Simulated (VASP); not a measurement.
Write the native input for VASP 6.6.1 that does the following.

* Task: single point
* Functional: PBE
* Potentials or basis: VASP PAW PBE potentials, release 64 (Sn_d, S)
* Cutoff: 500 eV
* k mesh: 2 × 2 × 3
* Occupations: gaussian, width 0.01 eV
* Spin: no spin polarisation
* Dipole correction: no
* Further INCAR settings: ALGO = Normal; EDIFF = 1e-06; NBANDS = 64

The structure of SnS2 lies in POSCAR:

```
SnS2
1.0
    7.2780041057      0.0000000000      0.0000000000
   -3.6390020528      6.3029364444      0.0000000000
    0.0000000000      0.0000000000      5.8680000000
Sn S
4 8
Direct
    0.0000000000      0.0000000000      0.0000000000
    0.0000000000      0.5000000000      0.0000000000
    0.5000000000      0.0000000000      0.0000000000
    0.5000000000      0.5000000000      0.0000000000
    0.1666666667      0.3333333333      0.2500000000
    0.3333333333      0.1666666667      0.7500000000
    0.1666666667      0.8333333333      0.2500000000
    0.3333333333      0.6666666667      0.7500000000
    0.6666666667      0.3333333333      0.2500000000
    0.8333333333      0.1666666667      0.7500000000
    0.6666666667      0.8333333333      0.2500000000
    0.8333333333      0.6666666667      0.7500000000
```

The input as run:

INCAR

```
SYSTEM = SnS2
PREC = Accurate ; ENCUT = 500
EDIFF = 1E-6 ; ISMEAR = 0
SIGMA = 0.01 ; LREAL = .FALSE.
LASPH = .TRUE. ; NELM = 120
ALGO = Normal ; ISIF = 2
LWAVE = .FALSE. ; LCHARG = .FALSE.
GGA = PE ; NBANDS = 64
GGA_COMPAT = .FALSE.
```

KPOINTS

```
Automatic mesh
0
G
  2 2 3
  0 0 0
```

Potentials or basis: VASP PAW PBE potentials, release 64 (Sn_d, S).

Launch:

```console
$ cat potpaw_PBE.64/Sn_d/POTCAR potpaw_PBE.64/S/POTCAR > POTCAR
$ mpirun -np 1 vasp_std > vasp.out
```

Results of the run:

```json
{"Pressure": "4.5 GPa", "Largest force": "0.187 eV/Å", "Band gap on the k mesh": "1.44 eV"}
```

Caveat: the k points lie up to 0.50 Å⁻¹ apart; spin-orbit coupling is left out, which moves the levels of the heavy elements; this functional lacks dispersion, which binds layers or chains, so the pressure and a relaxed spacing across them are unreliable.

Wall time 100 s on 1 thread of Intel(R) Xeon(R) Platinum 8259CL CPU @ 2.50GHz (Skylake/Cascade Lake) (shared host), peak memory 0.37 GiB.
